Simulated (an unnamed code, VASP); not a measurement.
# One calculation of Al2InN3, two programs

```xyz
6
Lattice="3.2267 0.0000 0.0000 -1.6133 2.7944 0.0000 0.0000 0.0000 8.0239" Properties=species:S:1:pos:R:3 pbc="T T T"
Al    0.0000    0.0000   -0.0810
Al    1.6133    0.9315    5.4550
In    0.0000    1.8629    2.7000
N     1.6133    0.9315    7.3414
N     0.0000    1.8629    4.8770
N     0.0000    0.0000    1.7732
```

Alike in both runs: task single point; functional r2SCAN; k mesh 9 × 9 × 4; no spin polarisation.

```csv
,VASP,unnamed code
version,VASP 6.6.1,unnamed code
potentials or method,"VASP PAW PBE potentials, release 64 (Al, In_d, N)","plane waves, PAW"
plane-wave cutoff (eV),520,500
occupations,"gaussian, width 0.01 eV",fixed
valence electrons in the cell,34,34
```

The unnamed code gave:

| Item | Value |
| --- | --- |
| gap on the k mesh at the Fermi level (eV) | 1.59 |
| pressure (GPa) | 0.0 |
| rms of the force components (eV/Å) | 0.001 |

Q: Which values does VASP return?

A: gap on the k mesh at the Fermi level (eV): 1.60; pressure (GPa): 0.0; rms of the force components (eV/Å): 0.013.

VASP's potentials were made for PBE, not for r2SCAN. Atom by atom the forces differ by 0.013 eV/Å (rms over components).

Run times:

- unnamed code: 7.3 s of wall time on 2 threads of an Arm Neoverse V2, started by `dft run input.yaml --threads 2 --pin off --max-ram 3686MiB --backend cpu --events-out ev --progress --plain --runs-dir out`.

Each time is that of a single run on a shared host, so it is rough. A run may also have computed things that aren't shown. The unnamed code was a development build. These times show the scale of the cost.
